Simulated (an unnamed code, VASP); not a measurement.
## Two plane-wave programs on Ge

Contents of INCAR:

```
SYSTEM = Ge
PREC = Accurate
ENCUT = 520
EDIFF = 1E-7
ISMEAR = 0
SIGMA = 0.15
LREAL = .False.
LASPH = .True.
NELM = 60
ALGO = Normal
ISIF = 2
LWAVE = .False.
LCHARG = .False.
GGA = PS
NBANDS = 21
```

File KPOINTS:

```
Automatic mesh
0
Gamma
  14 14 14
  0 0 0
```

File POSCAR:

```
Ge
1.0
    0.0247517375      2.8287700000      2.8287700000
    2.8287700000      0.0247517375      2.8287700000
    2.8535217375      2.8535217375      0.0000000000
Ge
2
Direct
    0.5000000000      0.5000000000      0.5000000000
    0.7500000000      0.7500000000      0.7500000000
```

Input for the unnamed code:

```yaml
crystal:
  lattice:
    - [0.0247517375, 2.82877, 2.82877]
    - [2.82877, 0.0247517375, 2.82877]
    - [2.8535217375, 2.8535217375, 0.0]
  atoms:
    - { symbol: Ge, position: [0.5, 0.5, 0.5] }
    - { symbol: Ge, position: [0.75, 0.75, 0.75] }
basis:
  ecutwfc: 420
kpoints:
  mp_grid: { grid: [14, 14, 14] }
hamiltonian:
  xc: pbesol
scf:
  occupations: { method: gaussian, width: 0.15 }
output:
  forces: true
  stress: true
  eigenvalues: true
  write_density: true
  write_potential: true
  elf: true
  volumetric_format: npy
```

Change from the starting cell: strain +0.0175 x Voigt [0, 0, 0, 0, 0, 1], atoms carried along.

Alike in both runs: task single point; functional PBEsol; k mesh 14 × 14 × 14; occupations gaussian, width 0.15 eV; no spin polarisation.

|  | VASP | unnamed code |
| --- | --- | --- |
| version | VASP 6.6.1 | unnamed code |
| potentials or method | VASP PAW PBE potentials, release 64 (Ge_d) | scalar-relativistic, plane waves, PAW |
| plane-wave cutoff (eV) | 520 | 420 |
| valence electrons in the cell | 28 | 28 |

```tsv
	VASP	unnamed code	unnamed code less VASP
gap on the k mesh at the Fermi level (eV)	none	none	-
pressure (GPa)	0.6	0.7	+0.11
traceless stress, the component that is largest in VASP (GPa)	-1.46	-1.46	+0.001
rms of the force components (eV/Å)	0.088	0.089	+0.0008
```

VASP's potentials were made for PBE, not for PBEsol. Atom by atom the forces differ by 0.001 eV/Å (rms over components). A gap of «none» marks a metal or a gap that the smearing closes. With one functional, cell and mesh, what is left measures potentials, basis and numerics.

Cost of the runs:

|  | unnamed code | VASP |
| --- | --- | --- |
| wall time | 40 s | not given |
| run on | 1 thread | 1 core |
| processor | Intel Xeon at 2.7 GHz | Intel Xeon 8259CL |
| launch command | `dft run input.yaml --threads 1 --pin off --max-ram 2560MiB --backend cpu --events-out ev --progress --plain --runs-dir out` | `mpirun -np 1 vasp_std > vasp.out` |

Each time is that of a single run on a host shared with other jobs, which can slow it. A time includes anything else that the run computed. The unnamed code was a development build.
